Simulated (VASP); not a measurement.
# MoS2 (P3m1) in VASP: a series of runs, part 2 of 2

VASP 6.6.1. Earlier steps stand in the parts before.

**3. Single point, PBE+D3(BJ) (the distance across one plane changed)**

INCAR

```
SYSTEM = MoS2
ALGO = Normal
EDIFF = 1E-7
ENCUT = 520
GGA = PE
ISIF = 2
ISMEAR = 0
IVDW = 12
LASPH = .True.
LCHARG = .False.
LREAL = .False.
LWAVE = .False.
NBANDS = 49
NELM = 60
PREC = Accurate
SIGMA = 0.05
```

KPOINTS

```
k-points
0
Gamma
  10 10 2
  0 0 0
```

POSCAR

```
MoS2
1.0
   -1.5764743774     -2.7305337185      0.0000000000
    1.5764743774     -2.7305337185      0.0000000000
    0.0000000000      0.0000000000     20.9896049492
Mo S
3 6
Direct
    1.0000000000      1.0000000000      0.7142558437
    0.3333333333      0.3333333333      0.1428744387
    0.6666666667      0.6666666667      0.4285651412
    1.0000000000      1.0000000000      0.5030234419
    0.3333333333      0.3333333333      0.7887141444
    0.6666666667      0.6666666667      0.2173327394
    1.0000000000      1.0000000000      0.3540338627
    0.3333333333      0.3333333333      0.6397245652
    0.6666666667      0.6666666667      0.0683431602
```

Potentials or basis: VASP PAW PBE potentials, release 64 (Mo_sv, S).

Launch:

```
$ cat potpaw_PBE.64/Mo_sv/POTCAR potpaw_PBE.64/S/POTCAR > POTCAR
$ mpirun -np 1 vasp_std > vasp.out
```

OUTCAR:

```text
SYSTEM = MoS2
   EDIFF = 1E-7
   ENCUT = 520
   GGA = PE
   ISIF = 2
   ISMEAR = 0
   IVDW = 12
   LASPH = .True.
   LREAL = .False.
   NELM = 60
   PREC = Accurate
 IVDW          = 12

 ion  position               nearest neighbor table
   1  0.000  0.000  0.714-   5 2.40   5 2.40   5 2.40   8 2.40   8 2.40   8 2.40
   2  0.333  0.333  0.143-   6 2.40   6 2.40   6 2.40   9 2.40   9 2.40   9 2.40
   3  0.667  0.667  0.429-   4 2.40   4 2.40   4 2.40   7 2.40   7 2.40   7 2.40
   4  0.000  0.000  0.503-   3 2.40   3 2.40   3 2.40
   5  0.333  0.333  0.789-   1 2.40   1 2.40   1 2.40
   6  0.667  0.667  0.217-   2 2.40   2 2.40   2 2.40
   7  0.000  0.000  0.354-   3 2.40   3 2.40   3 2.40
   8  0.333  0.333  0.640-   1 2.40   1 2.40   1 2.40
   9  0.667  0.667  0.068-   2 2.40   2 2.40   2 2.40

  LATTYP: Found a hexagonal cell.
 ALAT       =     3.1529487548
 C/A-ratio  =     6.6571348225

  Lattice vectors:

 A1 = (  -1.5764743774,   2.7305337185,   0.0000000000)
 A2 = (  -1.5764743774,  -2.7305337185,   0.0000000000)
 A3 = (   0.0000000000,   0.0000000000,  20.9896049492)

Analysis of symmetry for initial positions (statically):
=====================================================================
 Subroutine PRICEL returns:
 Original cell was already a primitive cell.

 Routine SETGRP: Setting up the symmetry group for a
 hexagonal supercell.

 Subroutine GETGRP returns: Found  6 space group operations
 (whereof  6 operations were pure point group operations)
 out of a pool of 24 trial point group operations.

The static configuration has the point symmetry C_3v.

Analysis of symmetry for dynamics (positions and initial velocities):
=====================================================================
 Subroutine PRICEL returns:
 Original cell was already a primitive cell.

 Routine SETGRP: Setting up the symmetry group for a
 hexagonal supercell.

 Subroutine GETGRP returns: Found  6 space group operations
 (whereof  6 operations were pure point group operations)
 out of a pool of 24 trial point group operations.

The dynamic configuration has the point symmetry C_3v.

 Subroutine INISYM returns: Found  6 space group operations
 (whereof  6 operations are pure point group operations),
 and found     1 'primitive' translations

----------------------------------------------------------------------------------------

                                     Primitive cell

  volume of cell :     180.7044

  direct lattice vectors                    reciprocal lattice vectors
    -1.576474377 -2.730533718  0.000000000    -0.317163417 -0.183114384  0.000000000
     1.576474377 -2.730533718  0.000000000     0.317163417 -0.183114384  0.000000000
     0.000000000  0.000000000 20.989604949     0.000000000  0.000000000  0.047642631

  length of vectors
     3.152948755  3.152948755 20.989604949     0.366228768  0.366228768  0.047642631

  position of ions in fractional coordinates (direct lattice)
     0.000000000  0.000000000  0.714255844
     0.333333333  0.333333333  0.142874439
[... 50 lines left out ...]
  0.200000 -0.000000  0.000000      6.000000
  0.300000  0.000000  0.000000      6.000000
  0.400000  0.000000  0.000000      6.000000
  0.500000  0.000000  0.000000      3.000000
[... 16 lines left out ...]
  0.400000  0.100000  0.500000     12.000000
  0.500000  0.100000  0.500000     12.000000
 [... further k-points ...]
   k-points           NKPTS =     28   k-points in BZ     NKDIM =     28   number of bands    NBANDS=     49
   number of dos      NEDOS =    301   number of ions     NIONS =      9
   total plane-waves  NPLWV =  92160
   dimension x,y,z NGX =    24 NGY =   24 NGZ =  160
   dimension x,y,z NGXF=    48 NGYF=   48 NGZF=  320
   ions per type =               3   6
   NGX,Y,Z   is equivalent  to a cutoff of  12.65, 12.65, 12.67 a.u.
   NGXF,Y,Z  is equivalent  to a cutoff of  25.31, 25.31, 25.35 a.u.
 SYSTEM =  MoS2
   PREC   = accura    normal or accurate (medium, high low for compatibility)
   ISTART =      0    job   : 0-new  1-cont  2-samecut
   ICHARG =      2    charge: 1-file 2-atom 10-const
   ISPIN  =      1    spin polarized calculation?
   LNONCOLLINEAR =      F non collinear calculations
   LSORBIT =      F    spin-orbit coupling
   LASPH  =      T    aspherical Exc in radial PAW
   ENCUT  =  520.0 eV  38.22 Ry    6.18 a.u.   5.86  5.86 39.03*2*pi/ulx,y,z
   NELM   =     60;   NELMIN=  2; NELMDL= -5     # of ELM steps
   EDIFF  = 0.1E-06   stopping-criterion for ELM
   LREAL  =      F    real-space projection
   EDIFFG = 0.1E-05   stopping-criterion for IOM
   NSW    =      0    number of steps for IOM
   IBRION =     -1    ionic relax: 0-MD 1-quasi-New 2-CG
   NFREE  =      0    steps in history (QN), initial steepest desc. (CG)
   ISIF   =      2    stress and relaxation
   ISYM   =      2    0-nonsym 1-usesym 2-fastsym
   POTIM  = 0.5000    time-step for ionic-motion
   TEBEG  =    0.0;   TEEND  =   0.0 temperature during run
   PSTRESS=    0.0 pullay stress
   NELECT =      78.0000    total number of electrons
   NUPDOWN=      -1.0000    fix difference up-down
   EMIN   =  10.00;   EMAX   =-10.00  energy-range for DOS
   EFERMI =   0.00;   METHOD = LEGACY
   ISMEAR =     0;   SIGMA  =   0.05  broadening in eV -4-tet -1-fermi 0-gaus
   EFERMI_NEDOS =   21; number of points for ismear=-14 and -15
   IALGO  =     38    algorithm
   IMIX   =      4    mixing-type and parameters
     AMIX     =   0.40;   BMIX     =  1.00
     AMIX_MAG =   1.60;   BMIX_MAG =  1.00
  volume/ion in A,a.u.               =      20.08       135.49
  Fermi-wavevector in a.u.,A,eV,Ry     =   1.237229  2.338024 20.826925  1.530736
  Thomas-Fermi vector in A             =   2.371805
   LORBIT       =      0    0 simple, 1 ext, 2 COOP (PROOUT), +10 PAW based schemes
   GGA     = PE    functional components
   LHFCALC =     F    Hartree Fock is set to
   AEXX    =    0.0000 exact exchange contribution
   IVDW    =    12    specifies the selected vdW correction
   LEPSILON=     F    determine dielectric tensor
   LRPA    =     F    only Hartree local field effects (RPA)
 non-spin polarized calculation
 Gauss-broadening in eV      SIGMA  =   0.05
  energy-cutoff  :      520.00
  volume of cell :      180.70
 maximum number of plane-waves:      4900
   NGX = 11   NGY = 11   NGZ = 79

 number of electron      77.9999997 magnetization

 Free energy of the ion-electron system (eV)
  ---------------------------------------------------
  ext. energy  EPLUGINS =         0.00000000
  ---------------------------------------------------
  free energy    TOTEN  =       -65.37554022 eV

  energy without entropy =      -65.37554022  energy(sigma->0) =      -65.37554022

 E-fermi :   6.4366     XC(G=0):  -9.8292

 val. band max:        6.0989071223   @ k =   0.0000   0.0000   0.5000
 cond. band min:       7.1153560884   @ k =   0.4000   0.2000   0.0000
 fundamental gap:      1.0164489661
 Fermi energy:         6.4365680454

 k-point     1 :       0.0000    0.0000    0.0000
  band No.  band energies     occupation
      1     -55.4632      2.00000
      2     -55.4097      2.00000
      3     -55.3509      2.00000
      4     -29.6264      2.00000
      5     -29.5743      2.00000
      6     -29.5142      2.00000
[... 1237 lines left out ...]
     48       9.3584      0.00000
     49       9.7052      0.00000

 [... further k-points ...]

------------------------ aborting loop because EDIFF is reached ----------------------------------------

 Edisp (eV)   -3.64265

 E8    (eV) :    -1.4870

  FORCE on cell =-STRESS in cart. coord.  units (eV):
  Direction    XX          YY          ZZ          XY          YZ          ZX
  --------------------------------------------------------------------------------------
  -------------------------------------------------------------------------------------
  Total      -0.03103    -0.03103    -0.11046     0.00000    -0.00000     0.00000
  in kB      -0.27510    -0.27510    -0.97937     0.00000    -0.00000     0.00000
  external pressure =       -0.51 kB  Pullay stress =        0.00 kB

 VOLUME and BASIS-vectors are now :
 -----------------------------------------------------------------------------
  energy-cutoff  :      520.00
  volume of cell :      180.70
      direct lattice vectors                 reciprocal lattice vectors
    -1.576474377 -2.730533718  0.000000000    -0.317163417 -0.183114384  0.000000000
     1.576474377 -2.730533718  0.000000000     0.317163417 -0.183114384  0.000000000
     0.000000000  0.000000000 20.989604949     0.000000000  0.000000000  0.047642631

 POSITION                                       TOTAL-FORCE (eV/Angst)
 -----------------------------------------------------------------------------------
      0.00000      0.00000     14.99195        -0.000000      0.000000     -0.045707
      0.00000     -1.82036      2.99888         0.000000     -0.000000      0.027022
      0.00000     -3.64071      8.99541        -0.000000      0.000000      0.007235
      0.00000      0.00000     10.55826         0.000000      0.000000     -0.019572
      0.00000     -1.82036     16.55480         0.000000      0.000000      0.077176
      0.00000     -3.64071      4.56173         0.000000      0.000000      0.000075
      0.00000      0.00000      7.43103         0.000000      0.000000      0.012317
      0.00000     -1.82036     13.42757         0.000000      0.000000      0.006686
      0.00000     -3.64071      1.43450         0.000000     -0.000000     -0.065231
 -----------------------------------------------------------------------------------
    total drift:                               -0.000000      0.000000      0.000003

  FREE ENERGIE OF THE ION-ELECTRON SYSTEM (eV)
  ---------------------------------------------------
  free  energy   TOTEN  =       -69.0181864616 eV

  energy  without entropy=      -69.0181864616  energy(sigma->0) =      -69.01818646
```

Wall time 3.1 min (1 thread of AMD EPYC 9R45 (Zen 5), shared host); peak memory 0.36 GiB.

Results:

```
Free energy                : -69.0182 eV
Pressure                   : -0.1 GPa
Largest force              : 0.077 eV/Å
Band gap on the k mesh     : 1.02 eV (least direct gap 1.90 eV)
Dispersion energy per atom : -0.405 eV
```

Forces in eV/Å, atoms in the order of the input:
```
Mo   0.000  0.000 -0.046
Mo   0.000  0.000  0.027
Mo   0.000  0.000  0.007
S    0.000  0.000 -0.020
S    0.000  0.000  0.077
S    0.000  0.000  0.000
S    0.000  0.000  0.012
S    0.000  0.000  0.007
S    0.000  0.000 -0.065
```

Caveat: the cell differs from its parent crystal (the distance across one plane changed). A k mesh can miss the band edges.

**4. Single point, PBE+D3(BJ) (the distance across one plane changed)**

INCAR

```
  PREC = Accurate
  ENCUT = 520
  EDIFF = 1E-7
  ISMEAR = 0
  SIGMA = 0.05
  LREAL = False
  LASPH = True
  NELM = 60
  ALGO = Normal
  ISIF = 2
  LWAVE = False
  LCHARG = False
  GGA = PE
  IVDW = 12
  NBANDS = 49
```

KPOINTS

```
regular mesh
0
Gamma
  10 10 2
```

POSCAR

```
MoS2
1.0
   -1.5764743774     -2.7305337185      0.0000000000
    1.5764743774     -2.7305337185      0.0000000000
    0.0000000000      0.0000000000     22.4896049492
Mo S
3 6
Direct
    1.0000000000      1.0000000000      0.6666167781
    0.3333333333      0.3333333333      0.1333450735
    0.6666666667      0.6666666667      0.3999809258
    1.0000000000      1.0000000000      0.4694730454
    0.3333333333      0.3333333333      0.7361088977
    0.6666666667      0.6666666667      0.2028371931
    1.0000000000      1.0000000000      0.3304206958
    0.3333333333      0.3333333333      0.5970565481
    0.6666666667      0.6666666667      0.0637848435
```

Potentials or basis: VASP PAW PBE potentials, release 64 (Mo_sv, S).

Launch:

```
$ cat potpaw_PBE.64/Mo_sv/POTCAR potpaw_PBE.64/S/POTCAR > POTCAR
$ mpirun -np 1 vasp_std > vasp.out
```

OUTCAR:

```text
PREC = Accurate
   ENCUT = 520
   EDIFF = 1E-7
   ISMEAR = 0
   LREAL = False
   LASPH = True
   NELM = 60
   ISIF = 2
   GGA = PE
   IVDW = 12
 IVDW          = 12

 ion  position               nearest neighbor table
   1  0.000  0.000  0.667-   5 2.40   5 2.40   5 2.40   8 2.40   8 2.40   8 2.40
   2  0.333  0.333  0.133-   6 2.40   6 2.40   6 2.40   9 2.40   9 2.40   9 2.40
[... 1473 lines left out ...]
  Total      -0.00372    -0.00372     0.01891     0.00000     0.00000     0.00000
  in kB      -0.03076    -0.03076     0.15649     0.00000     0.00000     0.00000
  external pressure =        0.03 kB  Pullay stress =        0.00 kB

 VOLUME and BASIS-vectors are now :
 -----------------------------------------------------------------------------
  energy-cutoff  :      520.00
  volume of cell :      193.62
      direct lattice vectors                 reciprocal lattice vectors
    -1.576474377 -2.730533718  0.000000000    -0.317163417 -0.183114384  0.000000000
     1.576474377 -2.730533718  0.000000000     0.317163417 -0.183114384  0.000000000
     0.000000000  0.000000000 22.489604949     0.000000000  0.000000000  0.044464987

 POSITION                                       TOTAL-FORCE (eV/Angst)
 -----------------------------------------------------------------------------------
      0.00000      0.00000     14.99195        -0.000000      0.000000     -0.051018
      0.00000     -1.82036      2.99888         0.000000      0.000000      0.033334
      0.00000     -3.64071      8.99541         0.000000     -0.000000      0.007990
      0.00000      0.00000     10.55826        -0.000000     -0.000000     -0.020294
      0.00000     -1.82036     16.55480        -0.000000      0.000000      0.065591
      0.00000     -3.64071      4.56173        -0.000000      0.000000      0.000838
      0.00000      0.00000      7.43103        -0.000000      0.000000      0.012373
      0.00000     -1.82036     13.42757         0.000000      0.000000      0.005080
      0.00000     -3.64071      1.43450         0.000000     -0.000000     -0.053892
 -----------------------------------------------------------------------------------
    total drift:                                0.000000      0.000000      0.000340

  FREE ENERGIE OF THE ION-ELECTRON SYSTEM (eV)
  ---------------------------------------------------
  free  energy   TOTEN  =       -68.9879319205 eV

  energy  without entropy=      -68.9879319205  energy(sigma->0) =      -68.98793192
```

OSZICAR:

```text
N       E                     dE             d eps       ncg     rms          rms(c)
DAV:   1     0.716633155019E+03    0.71663E+03   -0.43380E+04  3048   0.148E+03
DAV:   2    -0.253549695285E+02   -0.74199E+03   -0.71815E+03  3287   0.384E+02
DAV:   3    -0.683145437975E+02   -0.42960E+02   -0.42092E+02  3456   0.823E+01
[... 13 lines left out ...]
DAV:  17    -0.653743331425E+02   -0.50837E-06   -0.10539E-05  3248   0.145E-02    0.108E-02
DAV:  18    -0.653743347187E+02   -0.15763E-05   -0.23486E-06  3143   0.511E-03    0.831E-03
DAV:  19    -0.653743351103E+02   -0.39156E-06   -0.11507E-07  2375   0.169E-03    0.641E-03
DAV:  20    -0.653743356436E+02   -0.53333E-06   -0.43885E-07  2664   0.314E-03    0.183E-03
DAV:  21    -0.653743356609E+02   -0.17269E-07   -0.65775E-08  2111   0.119E-03
   1 F= -.68987932E+02 E0= -.68987932E+02  d E =-.154609E-23
```

Run time: 3.5 min. Hardware: 1 thread of AMD EPYC 9R45 (Zen 5), shared host; peak memory 0.38 GiB.

What came out:

```yaml
Free_energy: -68.9879 eV
Pressure: 0.0 GPa
Largest_force: 0.066 eV/Å
Band_gap_on_the_k_mesh: 1.02 eV (least direct gap 1.89 eV)
Dispersion_energy_per_atom: -0.402 eV
```

Forces on the atoms (eV/Å):
```
Mo   0.000  0.000 -0.051
Mo   0.000  0.000  0.033
Mo   0.000  0.000  0.008
S    0.000  0.000 -0.020
S    0.000  0.000  0.066
S    0.000  0.000  0.001
S    0.000  0.000  0.012
S    0.000  0.000  0.005
S    0.000  0.000 -0.054
```

Levels at points of the mesh, in eV from the valence-band top:
```tsv
k point	band 35	band 36	band 37	band 38	band 39	band 40	band 41	band 42	band 43	band 44
(0.00, 0.00, 0.00)	-2.09	-1.67	-1.03	-0.34	0.00	2.06	2.06	2.13	2.13	2.20
(0.50, 0.00, 0.00)	-1.62	-1.50	-1.43	-1.34	-1.25	1.61	1.67	1.74	2.07	2.17
(0.00, 0.00, 0.50)	-2.09	-1.68	-1.02	-0.34	0.00	2.06	2.06	2.13	2.13	2.20
(0.50, 0.00, 0.50)	-1.62	-1.50	-1.43	-1.34	-1.25	1.61	1.67	1.74	2.07	2.17
```

Caveat: the cell differs from its parent crystal (the distance across one plane changed). A k mesh can miss the band edges.

**5. Summary**

```csv
cell,gap on the mesh (eV),pressure (GPa),largest force (eV/Å)
"a = 3.153, b = 3.153, c = 19.990 Å, angles 90.0, 90.0, 60.0°, 9 atoms",1.00,-0.1,0.10
"a = 3.153, b = 3.153, c = 20.990 Å, angles 90.0, 90.0, 60.0°, 9 atoms",1.02,-0.1,0.08
"a = 3.153, b = 3.153, c = 22.490 Å, angles 90.0, 90.0, 60.0°, 9 atoms",1.02,0.0,0.07
```

Alike in all rows: task single point; level PBE+D3(BJ); potentials or basis VASP PAW PBE potentials, release 64 (Mo_sv, S); no spin polarisation; k mesh 10 × 10 × 2; cutoff (eV) 520; smearing gaussian 0.05 eV.

Absolute energies hang on the potentials; compare differences alone.
